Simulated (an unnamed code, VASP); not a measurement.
**ZnS: VASP beside the unnamed code**

```
CELL_PARAMETERS angstrom
-0.03906 2.69410 2.69410
2.69410 -0.03906 2.69410
2.65503 2.65503 0.00000
ATOMIC_POSITIONS crystal
Zn 0.25260 0.25260 0.24740
S 0.99740 0.99740 0.00260
```

Change from the starting cell: shear_xy strain -2.9%.

Alike in both runs: task single point; functional HSE06; k mesh 6 × 6 × 6; no spin polarisation.

|  | VASP | unnamed code |
| --- | --- | --- |
| version | VASP 6.6.1 | unnamed code |
| potentials or method | VASP PAW PBE potentials, release 64 (Zn, S) | plane waves, PAW |
| plane-wave cutoff (eV) | 520 | 420 |
| occupations | gaussian, width 0.01 eV | fixed |
| valence electrons in the cell | 18 | 18 |

The unnamed code gave:

| Item | Value |
| --- | --- |
| gap on the k mesh at the Fermi level (eV) | 3.28 |
| pressure (GPa) | 1.6 |
| traceless stress, the component that is largest in VASP (GPa) | 1.43 |
| rms of the force components (eV/Å) | 0.003 |

Estimate VASP's values.

gap on the k mesh at the Fermi level (eV): 3.27; pressure (GPa): 1.7; traceless stress, the component that is largest in VASP (GPa): 1.43; rms of the force components (eV/Å): 0.003.

Atom by atom the forces differ by 0.000 eV/Å (rms over components). The unnamed code's warnings: stress exchange threshold loose, stress scf threshold loose.

Time and hardware:

|  | VASP | unnamed code |
| --- | --- | --- |
| wall time | not given | 51 s |
| run on | 2 cores (one MPI rank each) | 4 threads |
| processor | Intel Xeon Platinum 8259CL (Skylake/Cascade Lake) | Intel Xeon at 2.7 GHz |
| launch command | `mpirun -np 2 vasp_std > vasp.out` | `dft run input.yaml --threads 4 --pin off --max-ram 5529MiB --backend cpu --events-out ev --progress --plain --runs-dir out` |

Each run was timed once on a shared host, so it is rough. A run may also have computed things that aren't shown. The unnamed code was a development build.
